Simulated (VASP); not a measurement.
# GaP (Imm2) in VASP: notebook, part 2 of 2

VASP 6.6.1. The steps go on from the part before.

## 4. Single point, r2SCAN (strain -0.0100 x Voigt [0, 0, 0, 0, 0, 1])

The input, POSCAR:

```
GaP
1.0
   -0.0136262500      2.7252500000      2.7252500000
    2.7252500000     -0.0136262500      2.7252500000
    2.7116237500      2.7116237500      0.0000000000
Ga P
1 1
Direct
    0.0000000000      0.0000000000      0.0000000000
    0.7500000000      0.7500000000      0.7500000000
```

The input, INCAR.step1:

```
SYSTEM = GaP
ALGO     = Normal         ! electronic algorithm
EDIFF    = 1E-4           ! SCF threshold, eV
ENCUT    = 520            ! plane-wave cutoff, eV
GGA      = PE             ! functional
ISMEAR   = 0              ! smearing method
LASPH    = .True.         ! aspherical terms in the spheres
LCHARG   = .False.        ! write CHGCAR
LREAL    = .False.        ! projectors in reciprocal space
LWAVE    = .True.         ! write WAVECAR
NBANDS   = 16             ! bands
NELM     = 60             ! most SCF steps
PREC     = Accurate       ! precision mode
SIGMA    = 0.05           ! smearing width, eV
```

The input, INCAR.step2:

```
SYSTEM = GaP
ALGO     = Normal         ! electronic algorithm
EDIFF    = 1E-6           ! SCF threshold, eV
ENCUT    = 520            ! plane-wave cutoff, eV
ISIF     = 2              ! what is computed and relaxed
ISMEAR   = 0              ! smearing method
ISTART   = 1            
LASPH    = .True.         ! aspherical terms in the spheres
LCHARG   = .False.        ! write CHGCAR
LMIXTAU  = .True.       
LREAL    = .False.        ! projectors in reciprocal space
LWAVE    = .False.        ! write WAVECAR
METAGGA  = R2SCAN         ! meta-GGA
NBANDS   = 16             ! bands
NELM     = 60             ! most SCF steps
PREC     = Accurate       ! precision mode
SIGMA    = 0.05           ! smearing width, eV
```

The input, KPOINTS:

```
k-points
0
Gamma
  8 8 8
  0 0 0
```

Potentials or basis: VASP PAW PBE potentials, release 64 (Ga_d, P).

Launch:

```console
$ cat potpaw_PBE.64/Ga_d/POTCAR potpaw_PBE.64/P/POTCAR > POTCAR
$ cp INCAR.step1 INCAR
$ mpirun -np 1 vasp_std > vasp.out
$ cp INCAR.step2 INCAR
$ mpirun -np 1 vasp_std > vasp.out
```

OUTCAR:

```text
SYSTEM = GaP
   EDIFF = 1E-6
   ENCUT = 520
   ISIF = 2
   ISMEAR = 0
   ISTART = 1
   LASPH = .True.
   LREAL = .False.
   METAGGA = R2SCAN
   NELM = 60
   PREC = Accurate

 ion  position               nearest neighbor table
   1  0.000  0.000  0.000-   2 2.35   2 2.35   2 2.37   2 2.37
   2  0.750  0.750  0.750-   1 2.35   1 2.35   1 2.37   1 2.37

  LATTYP: Found a body centered orthorhombic cell.
 ALAT       =     3.8348150833
 B/A-ratio  =     1.0100502513
 C/A-ratio  =     1.4213201632

  Lattice vectors:

 A1 = (   0.0136262500,  -2.7252500000,  -2.7252500000)
 A2 = (  -0.0136262500,   2.7252500000,  -2.7252500000)
 A3 = (   2.7252500000,  -0.0136262500,   2.7252500000)

Analysis of symmetry for initial positions (statically):
=====================================================================
 Subroutine PRICEL returns:
 Original cell was already a primitive cell.

 Routine SETGRP: Setting up the symmetry group for a
 body centered orthorhombic supercell.

 Subroutine GETGRP returns: Found  4 space group operations
 (whereof  4 operations were pure point group operations)
 out of a pool of  8 trial point group operations.
[... 163 lines left out ...]

 E-fermi :   4.7681     XC(G=0): -10.5490

 val. band max:        4.4794398957   @ k =   0.0000   0.0000   0.0000
 cond. band min:       6.3543121479   @ k =   0.5000   0.5000   0.0000
 fundamental gap:      1.8748722522
 Fermi energy:         4.7681268564

 k-point     1 :       0.0000    0.0000    0.0000
  band No.  band energies     occupation
      1     -10.5286      2.00000
      2     -10.5273      2.00000
      3     -10.5257      2.00000
      4     -10.4135      2.00000
      5     -10.4134      2.00000
      6      -8.5596      2.00000
[... 433 lines left out ...]
      3     -10.5062      2.00000
      4     -10.4209      2.00000
      5     -10.4069      2.00000
      6      -7.8074      2.00000
[... 8 lines left out ...]
     15      15.0235      0.00000
     16      16.3127      0.00000

 [... further k-points ...]

------------------------ aborting loop because EDIFF is reached ----------------------------------------

  FORCE on cell =-STRESS in cart. coord.  units (eV):
  Direction    XX          YY          ZZ          XY          YZ          ZX
  --------------------------------------------------------------------------------------
  -------------------------------------------------------------------------------------
  Total        0.0010018      0.0010018     -0.0007445      0.2400635      0.0000000      0.0000000
  in kB        0.0396513      0.0396513     -0.0294670      9.5016387      0.0000000      0.0000000
  external PRESSURE =       0.0166118 kB  Pullay stress =       0.0000000 kB

 VOLUME and BASIS-vectors are now :
 -----------------------------------------------------------------------------
  energy-cutoff  :      520.00
  volume of cell :       40.48
      direct lattice vectors                 reciprocal lattice vectors
    -0.013626250  2.725250000  2.725250000    -0.182556623  0.182556623  0.183469406
     2.725250000 -0.013626250  2.725250000     0.182556623 -0.182556623  0.183469406
     2.711623750  2.711623750  0.000000000     0.184391363  0.184391363 -0.183469406

 POSITION                                       TOTAL-FORCE (eV/Angst)
 -----------------------------------------------------------------------------------
      0.00000      0.00000      0.00000        -0.000000     -0.000000      0.072780
      4.06744      4.06744      4.08788         0.000000      0.000000     -0.072780
 -----------------------------------------------------------------------------------
    total drift:                               -0.000017     -0.000017     -0.001721

  FREE ENERGIE OF THE ION-ELECTRON SYSTEM (eV)
  ---------------------------------------------------
  free  energy   TOTEN  =       -21.4618893433 eV

  energy  without entropy=      -21.4618893433  energy(sigma->0) =      -21.46188934
```

OUTCAR.step1:

```text
SYSTEM = GaP
   EDIFF = 1E-4
   ENCUT = 520
   GGA = PE
   ISMEAR = 0
   LASPH = .True.
   LREAL = .False.
[... 679 lines left out ...]
      0.00000      0.00000      0.00000        -0.000000     -0.000000      0.077972
      4.06744      4.06744      4.08788         0.000000      0.000000     -0.077972
 -----------------------------------------------------------------------------------
    total drift:                               -0.000002     -0.000002      0.000363

  FREE ENERGIE OF THE ION-ELECTRON SYSTEM (eV)
  ---------------------------------------------------
  free  energy   TOTEN  =        -9.1148832125 eV

  energy  without entropy=       -9.1148832125  energy(sigma->0) =       -9.11488321
```

It took 2.2 min on 1 thread of Intel Xeon 6975P-C (Granite Rapids), shared host; peak memory 0.2 GiB.

Results:

- Free energy: -21.4619 eV
- Pressure: 0.0 GPa
- Largest force: 0.073 eV/Å
- Band gap on the k mesh: 1.87 eV (least direct gap 2.32 eV)

Forces on the atoms (eV/Å):
```
Ga   0.000  0.000  0.073
P    0.000  0.000 -0.073
```

Stress tensor (GPa, compression positive):
```
0.00 0.95 0.00
0.95 0.00 0.00
0.00 0.00 0.00
```

Caveat: the cell differs from its parent crystal (strain -0.0100 x Voigt [0, 0, 0, 0, 0, 1]); the PAW data sets were made with another functional, which shifts forces and pressure a little. A k mesh can miss the band edges.

## 5. Single point, r2SCAN (strain +0.0050 x Voigt [0, 0, 0, 0, 0, 1])

The input, POSCAR:

```
GaP
1.0
    0.0068131250      2.7252500000      2.7252500000
    2.7252500000      0.0068131250      2.7252500000
    2.7320631250      2.7320631250      0.0000000000
Ga P
1 1
Direct
    0.0000000000      0.0000000000      0.0000000000
    0.7500000000      0.7500000000      0.7500000000
```

The input, INCAR.step1:

```
SYSTEM = GaP
PREC = Accurate ; ENCUT = 520
ISMEAR = 0 ; SIGMA = 0.05
LREAL = .FALSE. ; LASPH = .TRUE.
NELM = 100 ; NBANDS = 16
GGA = PE ; ALGO = Normal
EDIFF = 1E-4 ; LWAVE = .TRUE.
LCHARG = .FALSE.
```

The input, INCAR.step2:

```
SYSTEM = GaP
PREC = Accurate ; ENCUT = 520
EDIFF = 1E-6 ; ISMEAR = 0
SIGMA = 0.05 ; LREAL = .FALSE.
LASPH = .TRUE. ; NELM = 100
ALGO = Normal ; ISIF = 2
LWAVE = .FALSE. ; LCHARG = .FALSE.
METAGGA = R2SCAN ; LMIXTAU = .TRUE.
NBANDS = 16 ; ISTART = 1
```

The input, KPOINTS:

```
regular mesh
0
G
  8 8 8
  0 0 0
```

Launch:

```console
$ cat potpaw_PBE.64/Ga_d/POTCAR potpaw_PBE.64/P/POTCAR > POTCAR
$ cp INCAR.step1 INCAR
$ mpirun -np 1 vasp_std > vasp.out
$ cp INCAR.step2 INCAR
$ mpirun -np 1 vasp_std > vasp.out
```

It took 2.2 min on 1 thread of Intel Xeon 6975P-C (Granite Rapids), shared host; peak memory 0.2 GiB.

The run converged. Its results:

* Free energy: -21.4628 eV
* Pressure: 0.0 GPa
* Largest force: 0.037 eV/Å
* Band gap on the k mesh: 1.89 eV (least direct gap 2.33 eV)

Forces on the atoms (eV/Å):
```
Ga   0.000  0.000 -0.037
P    0.000  0.000  0.037
```

Stress tensor (GPa, compression positive):
```
-0.01 -0.48  0.00
-0.48 -0.01  0.00
 0.00  0.00 -0.01
```

Levels at points of the mesh, in eV from the valence-band top:
| k point | band 5 | band 6 | band 7 | band 8 | band 9 | band 10 | band 11 | band 12 | band 13 | band 14 |
| --- | --- | --- | --- | --- | --- | --- | --- | --- | --- | --- |
| (0.00, 0.00, 0.00) | -14.88 | -13.03 | -0.02 | -0.01 | 0.00 | 2.33 | 4.15 | 4.18 | 4.22 | 9.45 |
| (0.50, 0.00, 0.00) | -14.88 | -10.85 | -6.86 | -1.19 | -1.19 | 2.01 | 5.02 | 5.06 | 8.81 | 11.64 |
| (0.50, 0.50, 0.00) | -14.86 | -9.93 | -6.97 | -2.83 | -2.78 | 1.90 | 2.10 | 11.34 | 11.35 | 12.00 |
| (0.00, 0.00, 0.50) | -14.88 | -10.88 | -6.85 | -1.17 | -1.17 | 2.05 | 5.04 | 5.08 | 8.84 | 11.62 |
| (0.50, 0.00, 0.50) | -14.86 | -9.93 | -6.97 | -2.81 | -2.81 | 1.90 | 2.09 | 11.34 | 11.34 | 12.01 |

Caveat: the cell differs from its parent crystal (strain +0.0050 x Voigt [0, 0, 0, 0, 0, 1]); the PAW data sets were made with another functional, which shifts forces and pressure a little. A k mesh can miss the band edges.

## 6. The runs side by side

| cell | gap on the mesh (eV) | pressure (GPa) | largest force (eV/Å) |
| --- | --- | --- | --- |
| a = 3.854, b = 3.854, c = 3.816 Å, angles 60.3, 60.3, 60.7°, 2 atoms | 1.81 | 0.0 | 0.15 |
| a = 3.854, b = 3.854, c = 3.883 Å, angles 59.8, 59.8, 59.5°, 2 atoms | 1.84 | 0.0 | 0.11 |
| a = 3.854, b = 3.854, c = 3.835 Å, angles 60.2, 60.2, 60.3°, 2 atoms | 1.87 | 0.0 | 0.07 |
| a = 3.854, b = 3.854, c = 3.864 Å, angles 59.9, 59.9, 59.8°, 2 atoms | 1.89 | 0.0 | 0.04 |

Alike in all rows: task single point; level r2SCAN; potentials or basis VASP PAW PBE potentials, release 64 (Ga_d, P); no spin polarisation; k mesh 8 × 8 × 8; cutoff (eV) 520; smearing gaussian 0.05 eV.

Caveats: the PAW data sets were made with another functional, which shifts forces and pressure a little.

Absolute energies hang on the potentials; compare differences alone.
